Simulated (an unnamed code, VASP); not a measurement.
# Two plane-wave programs on GaCuSe2

```
Cu Se Ga
1.0
     3.72957    0.00000    0.00000
     0.00000    3.72957    0.00000
     0.00000    0.00000    5.25456
Cu Se Ga
1 2 1
Direct
  0.00000 0.00000 0.00000
  0.00000 0.00000 0.50000
  0.50000 0.50000 0.00000
  0.50000 0.50000 0.50000
```

Alike in both runs: task single point; functional PBE; k mesh 6 × 6 × 4; occupations fermi-dirac, width 0.02 eV; no spin polarisation.

```csv
,VASP,unnamed code
version,VASP 6.6.1,unnamed code
potentials or method,"VASP PAW PBE potentials, release 64 (Cu, Se, Ga_d)","plane waves, PAW"
plane-wave cutoff (eV),520,420
valence electrons in the cell,36,64
```

|  | VASP | unnamed code | unnamed code less VASP |
| --- | --- | --- | --- |
| pressure (GPa) | 2.4 | 2.2 | -0.18 |

The functional is the same, so the differences come from potentials, cutoffs and numerics. VASP's potentials hold 36 valence electrons a cell and the unnamed code's 64, so a difference there can come from the potentials and not from the codes.

Time and hardware:

- unnamed code: 2.2 s of wall time on 4 threads of an Arm Neoverse N1, started by `dft run input.yaml --threads 4 --pin off --max-ram 3686MiB --backend cpu --events-out ev --progress --plain --runs-dir out`.

Each time is that of a single run on a host shared with other jobs, which can slow it. A run may also have computed things that aren't shown. The unnamed code was a development build. These times show the scale of the cost.
